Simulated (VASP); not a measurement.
# GaP (R-3m) in VASP: a series of runs, part 2 of 2

VASP 6.6.1. Earlier steps stand in the parts before.

### Step 5. Single point, PBE (18.78 Å³/atom)

Input file INCAR:

```
SYSTEM = GaP
PREC     = Accurate       ! precision mode
ENCUT    = 520            ! plane-wave cutoff, eV
EDIFF    = 1E-7           ! SCF threshold, eV
ISMEAR   = 0              ! smearing method
SIGMA    = 0.05           ! smearing width, eV
LREAL    = .False.        ! projectors in reciprocal space
LASPH    = .True.         ! aspherical terms in the spheres
NELM     = 100            ! most SCF steps
ALGO     = Normal         ! electronic algorithm
ISIF     = 2              ! what is computed and relaxed
LWAVE    = .False.        ! write WAVECAR
LCHARG   = .True.         ! write CHGCAR
GGA      = PE             ! functional
LELF     = .True.         ! ELF
LVHAR    = .True.       
NBANDS   = 26             ! bands
```

Input file KPOINTS:

```
regular mesh
0
Gamma
  9 9 9
  0 0 0
```

Input file POSCAR:

```
GaP
1.0
    1.9474410118      1.1243555924      5.7191149341
   -1.9474410118      1.1243555924      5.7191149341
    0.0000000000     -2.2487111848      5.7191149341
Ga P
2 2
Direct
    0.4355841032      0.4355841032      0.4355841032
    0.5644158968      0.5644158968      0.5644158968
    0.0575077006      0.0575077006      0.0575077006
    0.9424922994      0.9424922994      0.9424922994
```

Potentials or basis: VASP PAW PBE potentials, release 64 (Ga_d, P).

On the command line:

```sh
$ cat potpaw_PBE.64/Ga_d/POTCAR potpaw_PBE.64/P/POTCAR > POTCAR
$ mpirun -np 1 vasp_std > vasp.out
```

OUTCAR:

```text
SYSTEM = GaP
   PREC = Accurate
   ENCUT = 520
   EDIFF = 1E-7
   ISMEAR = 0
   LREAL = .False.
   LASPH = .True.
   NELM = 100
   ISIF = 2
   GGA = PE

 ion  position               nearest neighbor table
   1  0.436  0.436  0.436-   2 2.21   3 2.38   3 2.38   3 2.38
   2  0.564  0.564  0.564-   1 2.21   4 2.38   4 2.38   4 2.38
   3  0.058  0.058  0.058-   4 1.97   1 2.38   1 2.38   1 2.38
   4  0.942  0.942  0.942-   3 1.97   2 2.38   2 2.38   2 2.38

  LATTYP: Found a trigonal (rhomboedric) cell.
 ALAT       =     6.1453216044
 COS(alpha) =     0.7991511324

  Lattice vectors:

 A1 = (   1.9474410118,   1.1243555924,   5.7191149341)
 A2 = (  -1.9474410118,   1.1243555924,   5.7191149341)
 A3 = (   0.0000000000,  -2.2487111848,   5.7191149341)

Analysis of symmetry for initial positions (statically):
=====================================================================
 Subroutine PRICEL returns:
 Original cell was already a primitive cell.

 Routine SETGRP: Setting up the symmetry group for a
 trigonal (rhombohedral) supercell.

 Subroutine GETGRP returns: Found 12 space group operations
 (whereof 12 operations were pure point group operations)
 out of a pool of 12 trial point group operations.

The static configuration has the point symmetry D_3d.

Analysis of symmetry for dynamics (positions and initial velocities):
=====================================================================
 Subroutine PRICEL returns:
 Original cell was already a primitive cell.

 Routine SETGRP: Setting up the symmetry group for a
 trigonal (rhombohedral) supercell.

 Subroutine GETGRP returns: Found 12 space group operations
 (whereof 12 operations were pure point group operations)
 out of a pool of 12 trial point group operations.

The dynamic configuration has the point symmetry D_3d.

 Subroutine INISYM returns: Found 12 space group operations
 (whereof 12 operations are pure point group operations),
 and found     1 'primitive' translations

----------------------------------------------------------------------------------------

                                     Primitive cell

  volume of cell :      75.1360

  direct lattice vectors                    reciprocal lattice vectors
     1.947441012  1.124355592  5.719114934     0.256747186  0.148233057  0.058284077
    -1.947441012  1.124355592  5.719114934    -0.256747186  0.148233057  0.058284077
     0.000000000 -2.248711185  5.719114934     0.000000000 -0.296466114  0.058284077

  length of vectors
     6.145321604  6.145321604  6.145321604     0.302141011  0.302141011  0.302141011

  position of ions in fractional coordinates (direct lattice)
     0.435584103  0.435584103  0.435584103
     0.564415897  0.564415897  0.564415897
     0.057507701  0.057507701  0.057507701
     0.942492299  0.942492299  0.942492299

  ion indices of the primitive-cell ions
   primitive index   ion index
                 1           1
                 2           2
                 3           3
                 4           4

----------------------------------------------------------------------------------------

 KPOINTS: regular mesh

Automatic generation of k-mesh.
 Grid dimensions read from file:
 generate k-points for:    9    9    9

 Generating k-lattice:

  Cartesian coordinates                     Fractional coordinates (reciprocal lattice)
     0.028527465  0.016470340  0.006476009     0.111111111 -0.000000000 -0.000000000
    -0.028527465  0.016470340  0.006476009    -0.000000000  0.111111111 -0.000000000
     0.000000000 -0.032940679  0.006476009    -0.000000000 -0.000000000  0.111111111

  Length of vectors
     0.033571223  0.033571223  0.033571223

  Shift w.r.t. Gamma in fractional coordinates (k-lattice)
     0.000000000  0.000000000  0.000000000

 Subroutine IBZKPT returns following result:
 ===========================================

 Found     85 irreducible k-points:

 Following reciprocal coordinates:
            Coordinates               Weight
  0.000000  0.000000  0.000000      1.000000
  0.111111 -0.000000  0.000000      6.000000
  0.222222 -0.000000  0.000000      6.000000
  0.333333  0.000000 -0.000000      6.000000
  0.444444 -0.000000  0.000000      6.000000
  0.111111  0.111111  0.000000      6.000000
[... 16 lines left out ...]
 -0.333333  0.333333  0.000000      6.000000
  0.444444  0.444444  0.000000      6.000000
 [... further k-points ...]
   k-points           NKPTS =     85   k-points in BZ     NKDIM =     85   number of bands    NBANDS=     26
   number of dos      NEDOS =    301   number of ions     NIONS =      4
   total plane-waves  NPLWV = 110592
   dimension x,y,z NGX =    48 NGY =   48 NGZ =   48
   dimension x,y,z NGXF=    96 NGYF=   96 NGZF=   96
   ions per type =               2   2
   NGX,Y,Z   is equivalent  to a cutoff of  12.99, 12.99, 12.99 a.u.
   NGXF,Y,Z  is equivalent  to a cutoff of  25.97, 25.97, 25.97 a.u.
 SYSTEM =  GaP
   PREC   = accura    normal or accurate (medium, high low for compatibility)
   ISTART =      0    job   : 0-new  1-cont  2-samecut
   ICHARG =      2    charge: 1-file 2-atom 10-const
   ISPIN  =      1    spin polarized calculation?
   LNONCOLLINEAR =      F non collinear calculations
   LSORBIT =      F    spin-orbit coupling
   LASPH  =      T    aspherical Exc in radial PAW
   ENCUT  =  520.0 eV  38.22 Ry    6.18 a.u.  11.43 11.43 11.43*2*pi/ulx,y,z
   NELM   =    100;   NELMIN=  2; NELMDL= -5     # of ELM steps
   EDIFF  = 0.1E-06   stopping-criterion for ELM
   LREAL  =      F    real-space projection
   EDIFFG = 0.1E-05   stopping-criterion for IOM
   NSW    =      0    number of steps for IOM
   IBRION =     -1    ionic relax: 0-MD 1-quasi-New 2-CG
   NFREE  =      0    steps in history (QN), initial steepest desc. (CG)
   ISIF   =      2    stress and relaxation
   ISYM   =      2    0-nonsym 1-usesym 2-fastsym
   POTIM  = 0.5000    time-step for ionic-motion
   TEBEG  =    0.0;   TEEND  =   0.0 temperature during run
   PSTRESS=    0.0 pullay stress
   NELECT =      36.0000    total number of electrons
   NUPDOWN=      -1.0000    fix difference up-down
   EMIN   =  10.00;   EMAX   =-10.00  energy-range for DOS
   EFERMI =   0.00;   METHOD = LEGACY
   ISMEAR =     0;   SIGMA  =   0.05  broadening in eV -4-tet -1-fermi 0-gaus
   EFERMI_NEDOS =   21; number of points for ismear=-14 and -15
   IALGO  =     38    algorithm
   IMIX   =      4    mixing-type and parameters
     AMIX     =   0.40;   BMIX     =  1.00
     AMIX_MAG =   1.60;   BMIX_MAG =  1.00
  volume/ion in A,a.u.               =      18.78       126.76
  Fermi-wavevector in a.u.,A,eV,Ry     =   1.281031  2.420798 22.327711  1.641040
  Thomas-Fermi vector in A             =   2.413424
   LORBIT       =      0    0 simple, 1 ext, 2 COOP (PROOUT), +10 PAW based schemes
   GGA     = PE    functional components
   LHFCALC =     F    Hartree Fock is set to
   AEXX    =    0.0000 exact exchange contribution
   IVDW    =     0    specifies the selected vdW correction
   LEPSILON=     F    determine dielectric tensor
   LRPA    =     F    only Hartree local field effects (RPA)
 non-spin polarized calculation
 Gauss-broadening in eV      SIGMA  =   0.05
  energy-cutoff  :      520.00
  volume of cell :       75.14
 maximum number of plane-waves:      2049
 NGX is ok and might be reduce to    48

 number of electron      35.9999994 magnetization

 Free energy of the ion-electron system (eV)
  ---------------------------------------------------
  ext. energy  EPLUGINS =         0.00000000
  ---------------------------------------------------
  free energy    TOTEN  =       -16.76892593 eV

  energy without entropy =      -16.76892593  energy(sigma->0) =      -16.76892593

 E-fermi :   5.9587     XC(G=0): -10.1598

 val. band max:        5.7830535227   @ k =   0.0000   0.0000   0.0000
 cond. band min:       6.1337702042   @ k =   0.0000   0.0000   0.0000
 fundamental gap:      0.3507166815
 Fermi energy:         5.9586853112

 k-point     1 :       0.0000    0.0000    0.0000
  band No.  band energies     occupation
      1      -9.3844      2.00000
      2      -9.1012      2.00000
      3      -9.1012      2.00000
      4      -8.9950      2.00000
      5      -8.9950      2.00000
      6      -8.9240      2.00000
[... 18 lines left out ...]
     25      10.4231      0.00000
     26      13.6479      0.00000
[... 644 lines left out ...]
      4      -9.1129      2.00000
      5      -8.9571      2.00000
      6      -8.9466      2.00000
[... 18 lines left out ...]
     25      14.2306      0.00000
     26      15.2525      0.00000

 [... further k-points ...]
[... 5 lines left out ...]
  --------------------------------------------------------------------------------------
  -------------------------------------------------------------------------------------
  Total        0.7290706      0.7290706     18.4564738      0.0000000     -0.0000000      0.0000000
  in kB       15.5464817     15.5464817    393.5602638      0.0000000     -0.0000000      0.0000000
  external PRESSURE =     141.5510758 kB  Pullay stress =       0.0000000 kB

 VOLUME and BASIS-vectors are now :
 -----------------------------------------------------------------------------
  energy-cutoff  :      520.00
  volume of cell :       75.14
      direct lattice vectors                 reciprocal lattice vectors
     1.947441012  1.124355592  5.719114934     0.256747186  0.148233057  0.058284077
    -1.947441012  1.124355592  5.719114934    -0.256747186  0.148233057  0.058284077
     0.000000000 -2.248711185  5.719114934     0.000000000 -0.296466114  0.058284077

 POSITION                                       TOTAL-FORCE (eV/Angst)
 -----------------------------------------------------------------------------------
      0.00000      0.00000      7.47347         0.000000      0.000000     -1.582466
      0.00000      0.00000      9.68388         0.000000      0.000000      1.582466
      0.00000      0.00000      0.98668         0.000000      0.000000      3.569498
      0.00000      0.00000     16.17067         0.000000      0.000000     -3.569498
 -----------------------------------------------------------------------------------
    total drift:                               -0.000000      0.000000      0.000000

  FREE ENERGIE OF THE ION-ELECTRON SYSTEM (eV)
  ---------------------------------------------------
  free  energy   TOTEN  =       -16.7689259288 eV

  energy  without entropy=      -16.7689259281  energy(sigma->0) =      -16.76892593
```

Run time: 3.4 min. Hardware: 1 thread of AMD EPYC 9R45 (Zen 5), shared host; peak memory 0.36 GiB.

Results:

```yaml
Free_energy: -16.7689 eV
Pressure: 14.2 GPa
Largest_force: 3.569 eV/Å
Band_gap_on_the_k_mesh: 0.35 eV
```

Forces on the atoms (eV/Å):
```
Ga   0.000  0.000 -1.582
Ga   0.000  0.000  1.582
P    0.000  0.000  3.569
P    0.000  0.000 -3.569
```

Caveat: the stress differs along the axes, from 2 to 39 GPa; semilocal functionals underestimate gaps, and a narrow one can read as zero; forces of over 1 eV/Å act on the atoms, so gaps and moduli don't describe the material at rest.

### Step 6. Single point, PBE (18.78 Å³/atom)

Input file INCAR:

```
PREC = Accurate
ENCUT = 520
EDIFF = 1E-7
ISMEAR = 0
SIGMA = 0.05
LREAL = F
LASPH = T
NELM = 60
ALGO = Normal
ISIF = 2
LWAVE = F
LCHARG = F
GGA = PE
NBANDS = 26
```

Input file KPOINTS:

```
Automatic mesh
0
Gamma
  9 9 9
```

Input file POSCAR:

```
GaP
1.0
    1.8707209386      1.0800612375      6.1978267683
   -1.8707209386      1.0800612375      6.1978267683
    0.0000000000     -2.1601224750      6.1978267683
Ga P
2 2
Direct
    0.4355841032      0.4355841032      0.4355841032
    0.5644158968      0.5644158968      0.5644158968
    0.0575077006      0.0575077006      0.0575077006
    0.9424922994      0.9424922994      0.9424922994
```

Potentials or basis: VASP PAW PBE potentials, release 64 (Ga_d, P).

On the command line:

```sh
$ cat potpaw_PBE.64/Ga_d/POTCAR potpaw_PBE.64/P/POTCAR > POTCAR
$ mpirun -np 1 vasp_std > vasp.out
```

OUTCAR:

```text
PREC = Accurate
   ENCUT = 520
   EDIFF = 1E-7
   ISMEAR = 0
   LREAL = F
   LASPH = T
   NELM = 60
   ISIF = 2
   GGA = PE

 ion  position               nearest neighbor table
   1  0.436  0.436  0.436-   3 2.31   3 2.31   3 2.31   2 2.40
   2  0.564  0.564  0.564-   4 2.31   4 2.31   4 2.31   1 2.40
   3  0.058  0.058  0.058-   4 2.14   1 2.31   1 2.31   1 2.31
   4  0.942  0.942  0.942-   3 2.14   2 2.31   2 2.31   2 2.31

  LATTYP: Found a trigonal (rhomboedric) cell.
 ALAT       =     6.5634736045
[... 887 lines left out ...]
     25      15.1511      0.00000
     26      15.8213      0.00000

 [... further k-points ...]
[... 5 lines left out ...]
  --------------------------------------------------------------------------------------
  -------------------------------------------------------------------------------------
  Total        4.5553668      4.5553668      5.3075622      0.0000000      0.0000000      0.0000000
  in kB       97.1372641     97.1372641    113.1768502      0.0000000      0.0000000      0.0000000
  external PRESSURE =     102.4837928 kB  Pullay stress =       0.0000000 kB

 VOLUME and BASIS-vectors are now :
 -----------------------------------------------------------------------------
  energy-cutoff  :      520.00
  volume of cell :       75.14
      direct lattice vectors                 reciprocal lattice vectors
     1.870720939  1.080061238  6.197826768     0.267276636  0.154312238  0.053782293
    -1.870720939  1.080061238  6.197826768    -0.267276636  0.154312238  0.053782293
     0.000000000 -2.160122475  6.197826768     0.000000000 -0.308624476  0.053782293

 POSITION                                       TOTAL-FORCE (eV/Angst)
 -----------------------------------------------------------------------------------
      0.00000      0.00000      8.09902         0.000000      0.000000      0.133499
      0.00000      0.00000     10.49446         0.000000      0.000000     -0.133499
      0.00000      0.00000      1.06927         0.000000      0.000000      0.267852
      0.00000      0.00000     17.52421         0.000000     -0.000000     -0.267852
 -----------------------------------------------------------------------------------
    total drift:                                0.000000     -0.000000      0.000000

  FREE ENERGIE OF THE ION-ELECTRON SYSTEM (eV)
  ---------------------------------------------------
  free  energy   TOTEN  =       -17.4801042592 eV

  energy  without entropy=      -17.4801042592  energy(sigma->0) =      -17.48010426
```

OSZICAR:

```text
N       E                     dE             d eps       ncg     rms          rms(c)
DAV:   1     0.236241741105E+03    0.23624E+03   -0.17168E+04  4534   0.210E+03
DAV:   2     0.996413320279E+01   -0.22628E+03   -0.21769E+03  4660   0.443E+02
DAV:   3    -0.169495835724E+02   -0.26914E+02   -0.26455E+02  5612   0.122E+02
DAV:   4    -0.178135333552E+02   -0.86395E+00   -0.86087E+00  5218   0.220E+01
DAV:   5    -0.178356409888E+02   -0.22108E-01   -0.22088E-01  5902   0.333E+00    0.731E+00
DAV:   6    -0.175422224015E+02    0.29342E+00   -0.39675E-01  6220   0.103E+01    0.446E+00
DAV:   7    -0.174790582757E+02    0.63164E-01   -0.32316E-01  5152   0.335E+00    0.102E+00
DAV:   8    -0.174795736030E+02   -0.51533E-03   -0.38183E-02  5362   0.227E+00    0.354E-01
DAV:   9    -0.174799540494E+02   -0.38045E-03   -0.49523E-03  5450   0.708E-01    0.127E-01
DAV:  10    -0.174799822292E+02   -0.28180E-04   -0.58655E-04  5740   0.181E-01    0.377E-02
DAV:  11    -0.174800933114E+02   -0.11108E-03   -0.11005E-04  4810   0.740E-02    0.180E-02
DAV:  12    -0.174801035827E+02   -0.10271E-04   -0.15517E-05  5726   0.286E-02    0.116E-02
DAV:  13    -0.174801041606E+02   -0.57790E-06   -0.18593E-06  4974   0.101E-02    0.108E-03
DAV:  14    -0.174801042592E+02   -0.98637E-07   -0.21496E-07  4936   0.382E-03
   1 F= -.17480104E+02 E0= -.17480104E+02  d E =-.960120E-16
```

Wall time 5 min (1 thread of AMD EPYC 9R45 (Zen 5), shared host); peak memory 0.39 GiB.

What came out:

```
Free energy            : -17.4801 eV
Pressure               : 10.2 GPa
Largest force          : 0.268 eV/Å
Band gap on the k mesh : 0.81 eV (least direct gap 1.35 eV)
```

Forces on the atoms (eV/Å):
```
Ga   0.000  0.000  0.133
Ga   0.000  0.000 -0.133
P    0.000  0.000  0.268
P    0.000  0.000 -0.268
```

Caveat: the cell stands under pressure. A k mesh can miss the band edges.

### Step 7. The runs side by side

| cell | gap on the mesh (eV) | pressure (GPa) | largest force (eV/Å) |
| --- | --- | --- | --- |
| a = 6.713 Å, angles 31.9°, 4 atoms | 0.66 | 10.1 | 0.50 |
| a = 6.419 Å, angles 34.4°, 4 atoms | 0.89 | 10.9 | 1.14 |
| a = 7.030 Å, angles 29.6°, 4 atoms | 0.14 | 11.2 | 1.28 |
| a = 6.145 Å, angles 37.0°, 4 atoms | 0.35 | 14.2 | 3.57 |
| a = 6.563 Å, angles 33.1°, 4 atoms | 0.81 | 10.2 | 0.27 |

Alike in all rows: task single point; level PBE; potentials or basis VASP PAW PBE potentials, release 64 (Ga_d, P); no spin polarisation; k mesh 9 × 9 × 9; cutoff (eV) 520; smearing gaussian 0.05 eV.

Caveats: semilocal functionals underestimate gaps, and a narrow one can read as zero (at least some runs); forces of over 1 eV/Å act on the atoms, so gaps and moduli don't describe the material at rest (at least some runs); the stress differs along the axes, from 5 to 13 GPa (at least some runs); the stress differs along the axes, from 7 to 19 GPa (at least some runs); the stress differs along the axes, from -6 to 20 GPa (at least some runs); the stress differs along the axes, from 2 to 39 GPa (at least some runs); the cell stands under pressure (at least some runs).

Total energies depend on the potentials used, so only differences within one code and one set of settings carry meaning.
